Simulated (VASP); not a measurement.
A run of VASP 6.6.1 is set up as follows.

Contents of INCAR:

```
PREC = Accurate
ENCUT = 400
EDIFF = 1E-6
ISMEAR = -1
SIGMA = 0.05
LREAL = F
LASPH = T
NELM = 120
ALGO = Normal
ISIF = 2
LWAVE = F
LCHARG = F
GGA = PE
NBANDS = 24
GGA_COMPAT = F
NELMDL = -8
```

File KPOINTS:

```
regular mesh
0
Gamma
  13 13 1
```

POSCAR

```
Au
1.0
    2.9400990585      0.0000000000      0.0000000000
   -1.4700495293      2.5462004743      0.0000000000
    0.0000000000      0.0000000000     20.8012000000
Au
3
Direct
    0.1666666667      0.3333333333      0.3839520320
    0.5000000000      1.0000000000      0.4999999220
    0.8333333333      0.6666666667      0.6160480458
```

Potentials or basis: VASP PAW PBE potentials, release 64 (Au).

Run with:

```console
$ cat potpaw_PBE.64/Au/POTCAR > POTCAR
$ mpirun -np 1 vasp_std > vasp.out
```

Question: Estimate the band gap on the k mesh.

Answer: Zero (an odd number of electrons rules out a gap without spin polarisation).

Question: What does it give for the largest force?

Answer: 0.005 eV/Å.

Forces in eV/Å, atoms in the order of the input:
```
Au   0.000  0.000  0.005
Au   0.000  0.000  0.000
Au   0.000  0.000 -0.005
```

Caveat: there is no dipole correction, which matters where the two faces differ; spin-orbit coupling is left out, which moves the levels of the heavy elements.

Run time: the PBE single point behind this (3 atoms in its input) needed 80 s (wall time) on one MPI rank of Intel Xeon 8481C. The host was shared with other jobs.
